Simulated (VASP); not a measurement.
# I (Fmmm) in VASP: notebook, part 3 of 3

VASP 6.6.1.

## 6. Single point, r2SCAN, non-collinear spin, zero start, spin-orbit coupling

POSCAR reads:

```
I
1.0
    0.0000000000      2.3656004428      3.9098401324
    2.1922454667      0.0000000000      3.9098401324
    2.1922454667      2.3656004428      0.0000000000
I
1
Direct
    0.0000000000      0.0000000000      0.0000000000
```

INCAR.step1 reads:

```
PREC = Accurate
ENCUT = 520
ISMEAR = -1
SIGMA = 0.05
LREAL = F
LASPH = T
NELM = 150
MAGMOM = 0 0 0
LSORBIT = T
GGA_COMPAT = F
NBANDS = 18
GGA = PE
ALGO = Normal
EDIFF = 1E-4
LWAVE = T
LCHARG = F
```

INCAR.step2 reads:

```
PREC = Accurate
ENCUT = 520
EDIFF = 1E-6
ISMEAR = -1
SIGMA = 0.05
LREAL = F
LASPH = T
NELM = 150
ALGO = Normal
ISIF = 2
LWAVE = F
LCHARG = T
MAGMOM = 0 0 0
LORBIT = 11
LSORBIT = T
GGA_COMPAT = F
LORBMOM = T
METAGGA = R2SCAN
LMIXTAU = T
LVHAR = T
NBANDS = 18
ISTART = 1
```

KPOINTS reads:

```
regular mesh
0
Gamma
  9 9 9
```

Potentials or basis: VASP PAW PBE potentials, release 64 (I).

Launch:

```
$ cat potpaw_PBE.64/I/POTCAR > POTCAR
$ cp INCAR.step1 INCAR
$ mpirun -np 1 vasp_ncl > vasp.out
$ cp INCAR.step2 INCAR
$ mpirun -np 1 vasp_ncl > vasp.out
```

OUTCAR:

```text
PREC = Accurate
   ENCUT = 520
   EDIFF = 1E-6
   ISMEAR = -1
   LREAL = F
   LASPH = T
   NELM = 150
   ISIF = 2
   LORBIT = 11
   LSORBIT = T
   METAGGA = R2SCAN
   ISTART = 1

 ion  position               nearest neighbor table
   1  0.000  0.000  0.000-

  LATTYP: Found a face centered orthorhombic cell.
 ALAT       =     4.3844909334
 B/A-ratio  =     1.0790764441
 C/A-ratio  =     1.7834864717

  Lattice vectors:

 A1 = (   0.0000000000,   2.3656004428,   3.9098401324)
 A2 = (   2.1922454667,   0.0000000000,   3.9098401324)
 A3 = (   2.1922454667,   2.3656004428,   0.0000000000)

Analysis of symmetry for initial positions (statically):
=====================================================================
 Subroutine PRICEL returns:
 Original cell was already a primitive cell.

 Routine SETGRP: Setting up the symmetry group for a
 face centered orthorhombic supercell.

 Subroutine GETGRP returns: Found  8 space group operations
 (whereof  8 operations were pure point group operations)
 out of a pool of  8 trial point group operations.

The static configuration has the point symmetry D_2h.

Analysis of symmetry for dynamics (positions and initial velocities):
=====================================================================
 Subroutine PRICEL returns:
 Original cell was already a primitive cell.

 Routine SETGRP: Setting up the symmetry group for a
 face centered orthorhombic supercell.

 Subroutine GETGRP returns: Found  8 space group operations
 (whereof  8 operations were pure point group operations)
 out of a pool of  8 trial point group operations.

The dynamic configuration has the point symmetry D_2h.

Analysis of structural, dynamic, and magnetic symmetry:
=====================================================================
 Subroutine PRICEL returns:
 Original cell was already a primitive cell.

 Routine SETGRP: Setting up the symmetry group for a
 face centered orthorhombic supercell.

 Subroutine GETGRP returns: Found  8 space group operations
 (whereof  8 operations were pure point group operations)
 out of a pool of  8 trial point group operations.

The overall configuration has the point symmetry D_2h.

 Subroutine INISYM returns: Found  8 space group operations
 (whereof  8 operations are pure point group operations),
 and found     1 'primitive' translations

----------------------------------------------------------------------------------------

                                     Primitive cell

  volume of cell :      40.5527

  direct lattice vectors                    reciprocal lattice vectors
     0.000000000  2.365600443  3.909840132    -0.228076649  0.211362828  0.127882467
     2.192245467  0.000000000  3.909840132     0.228076649 -0.211362828  0.127882467
     2.192245467  2.365600443  0.000000000     0.228076649  0.211362828 -0.127882467

  length of vectors
     4.569782852  4.482498193  3.225214046     0.336224818  0.336224818  0.336224818

  position of ions in fractional coordinates (direct lattice)
     0.000000000  0.000000000  0.000000000

[... 98 lines left out ...]
  Thomas-Fermi vector in A             =   2.035812
   LORBIT       =     11    0 simple, 1 ext, 2 COOP (PROOUT), +10 PAW based schemes
   METAGGA = R2SCAN    functional components
   LHFCALC =     F    Hartree Fock is set to
   AEXX    =    0.0000 exact exchange contribution
   IVDW    =     0    specifies the selected vdW correction
   LEPSILON=     F    determine dielectric tensor
   LRPA    =     F    only Hartree local field effects (RPA)
  energy-cutoff  :      520.00
  volume of cell :       40.55
 maximum number of plane-waves:      2218
 NGX is ok and might be reduce to    36

 number of electron       7.0000000 magnetization       0.0000000     -0.0000000     -0.0000000

 number of electron       7.0000000 magnetization       0.0000000     -0.0000000      0.0000000

 Free energy of the ion-electron system (eV)
  ---------------------------------------------------
  ext. energy  EPLUGINS =         0.00000000
  ---------------------------------------------------
  free energy    TOTEN  =       -24.57363604 eV

  energy without entropy =      -24.56855455  energy(sigma->0) =      -24.57109529

 E-fermi :   3.4771     XC(G=0):  -8.6700

 val. band max:        3.4562260694   @ k =  -0.1111   0.1111   0.1111
 cond. band min:       3.5143518223   @ k =  -0.1111  -0.0000   0.1111
 fundamental gap:      0.0581257529
 Fermi energy:         3.4771264896

 k-point     1 :       0.0000    0.0000    0.0000
  band No.  band energies     occupation
      1     -11.1138      1.00000
      2     -11.1138      1.00000
      3       1.0816      1.00000
      4       1.0816      1.00000
      5       3.8847      0.00029
      6       3.8847      0.00029
[... 481 lines left out ...]
      5       3.5984      0.08130
      6       3.5984      0.08130
[... 10 lines left out ...]
     17      18.9543      0.00000
     18      18.9547      0.00000

 [... further k-points ...]

------------------------ aborting loop because EDIFF is reached ----------------------------------------

  FORCE on cell =-STRESS in cart. coord.  units (eV):
  Direction    XX          YY          ZZ          XY          YZ          ZX
  --------------------------------------------------------------------------------------
  -------------------------------------------------------------------------------------
  Total        0.1154440      0.2032169     -0.0112187      0.0000000      0.0000000      0.0000000
  in kB        4.5610255      8.0288043     -0.4432349      0.0000000      0.0000000      0.0000000
  external PRESSURE =       4.0488650 kB  Pullay stress =       0.0000000 kB

 VOLUME and BASIS-vectors are now :
 -----------------------------------------------------------------------------
  energy-cutoff  :      520.00
  volume of cell :       40.55
      direct lattice vectors                 reciprocal lattice vectors
     0.000000000  2.365600443  3.909840132    -0.228076649  0.211362828  0.127882467
     2.192245467  0.000000000  3.909840132     0.228076649 -0.211362828  0.127882467
     2.192245467  2.365600443  0.000000000     0.228076649  0.211362828 -0.127882467

 POSITION                                       TOTAL-FORCE (eV/Angst)
 -----------------------------------------------------------------------------------
      0.00000      0.00000      0.00000         0.000000      0.000000      0.000000
 -----------------------------------------------------------------------------------
    total drift:                                0.000000      0.000000     -0.000000

  FREE ENERGIE OF THE ION-ELECTRON SYSTEM (eV)
  ---------------------------------------------------
  free  energy   TOTEN  =       -24.5736360399 eV

  energy  without entropy=      -24.5685545481  energy(sigma->0) =      -24.57109529

 orbital moment (x)

 # of ion     p       d       tot
 ----------------------------------------
  1         0.000   0.000   0.000
 ----------------------------------------
            0.000   0.000   0.000

 orbital moment (y)

 # of ion     p       d       tot
 ----------------------------------------
  1         0.000   0.000   0.000
 ----------------------------------------
            0.000   0.000   0.000

 orbital moment (z)

 # of ion     p       d       tot
 ----------------------------------------
  1         0.000  -0.000  -0.000
 ----------------------------------------
            0.000  -0.000  -0.000

 Spin-Orbit-Coupling matrix elements

 Ion:    1  E_soc:     -0.3364559
 l=   1
     0.0000000    -0.0515091    -0.0667097
    -0.0515091     0.0000000    -0.0497607
    -0.0667097    -0.0497607     0.0000000
 l=   2
     0.0000000    -0.0000411     0.0000000    -0.0000410    -0.0000946
    -0.0000411     0.0000000    -0.0000410    -0.0000030     0.0000020
     0.0000000    -0.0000410     0.0000000    -0.0000386     0.0000000
    -0.0000410    -0.0000030    -0.0000386     0.0000000     0.0000088
    -0.0000946     0.0000020     0.0000000     0.0000088     0.0000000
 l=   3
     0.0000000     0.0000000     0.0000000     0.0000000     0.0000000     0.0000000     0.0000000
     0.0000000     0.0000000     0.0000000     0.0000000     0.0000000     0.0000000     0.0000000
     0.0000000     0.0000000     0.0000000     0.0000000     0.0000000     0.0000000     0.0000000
     0.0000000     0.0000000     0.0000000     0.0000000     0.0000000     0.0000000     0.0000000
     0.0000000     0.0000000     0.0000000     0.0000000     0.0000000     0.0000000     0.0000000
     0.0000000     0.0000000     0.0000000     0.0000000     0.0000000     0.0000000     0.0000000
     0.0000000     0.0000000     0.0000000     0.0000000     0.0000000     0.0000000     0.0000000

 total charge

# of ion       s       p       d       tot
------------------------------------------
    1        1.553   2.638   0.028   4.218

 magnetization (x)

# of ion       s       p       d       tot
------------------------------------------
    1        0.000   0.000  -0.000   0.000

 magnetization (y)

# of ion       s       p       d       tot
------------------------------------------
    1        0.000  -0.000   0.000  -0.000

 magnetization (z)

# of ion       s       p       d       tot
------------------------------------------
    1        0.000  -0.000   0.000  -0.000
```

OSZICAR.step1:

```text
N       E                     dE             d eps       ncg     rms          rms(c)
DAV:   1     0.294175453671E+02    0.29418E+02   -0.24514E+03  4500   0.609E+02
DAV:   2     0.437968500129E+00   -0.28980E+02   -0.26736E+02  6134   0.109E+02
DAV:   3    -0.156600220348E+01   -0.20040E+01   -0.19859E+01  5734   0.285E+01
DAV:   4    -0.160048664055E+01   -0.34484E-01   -0.34479E-01  6122   0.441E+00
DAV:   5    -0.160092684823E+01   -0.44021E-03   -0.44020E-03  5528   0.447E-01    0.553E+00
DAV:   6    -0.158199035011E+01    0.18936E-01   -0.12460E-02  5208   0.684E-01    0.342E+00
DAV:   7    -0.157503490033E+01    0.69554E-02   -0.13252E-02  5068   0.705E-01    0.173E+00
DAV:   8    -0.157506080404E+01   -0.25904E-04   -0.29813E-03  5446   0.347E-01    0.769E-02
DAV:   9    -0.157496958827E+01    0.91216E-04   -0.45175E-04  4812   0.123E-01
   1 F= -.15749696E+01 E0= -.15722526E+01  d E =-.543404E-02  mag=    -0.0000    -0.0000     0.0000
```

It took 45 min on 1 thread of Oxide Virtual Turin-like, shared host; peak memory 0.38 GiB.

What came out:

```yaml
Free_energy: -24.5736 eV
Pressure: 0.4 GPa
Net_moment: 0.00 μB per cell
Valence_electrons_inside_the_program's_atomic_spheres: I 4.22
```

Stress tensor (GPa, compression positive):
```
 0.46  0.00  0.00
 0.00  0.80  0.00
 0.00  0.00 -0.04
```

Moments on the atoms (μB; x, y, z):
```
I   0.00 0.00 0.00
```

Caveat: the PAW data sets were made with another functional, which shifts forces and pressure a little.

## 7. Overview

```csv
level,potentials or basis,spin,k mesh,grid for exact exchange (PRECFOCK),share of exact exchange,screening parameter,gap on the mesh (eV),pressure (GPa)
LDA,"VASP PAW LDA potentials, release 64 (I)",off,5 × 5 × 5,-,-,-,none,-2.3
r2SCAN,"VASP PAW PBE potentials, release 64 (I)",off,5 × 5 × 5,-,-,-,none,-0.1
HSE06,"VASP PAW PBE potentials, release 64 (I)",off,5 × 5 × 5,Normal,0.25,0.2079 1/Å,none,-1.0
PBE0,"VASP PAW PBE potentials, release 64 (I)",off,5 × 5 × 5,Normal,0.25,-,none,-1.2
r2SCAN,"VASP PAW PBE potentials, release 64 (I)","non-collinear, zero start, SOC",9 × 9 × 9,-,-,-,-,0.4
```

Alike in all rows: task single point; cell as given; cutoff (eV) 520; smearing fermi-dirac 0.05 eV.

Caveats: some runs use coarse meshes; spin-orbit coupling is left out, which moves the levels of the heavy elements (at least some runs); an odd number of electrons without spin polarisation forces a metal (at least some runs); a magnetic or distorted state may lie lower (at least some runs); the PAW data sets were made with another functional, which shifts forces and pressure a little (at least some runs).

Absolute energies hang on the potentials; compare differences alone.

The gap in the log of VASP goes by the Fermi energy; the results here count the filled bands.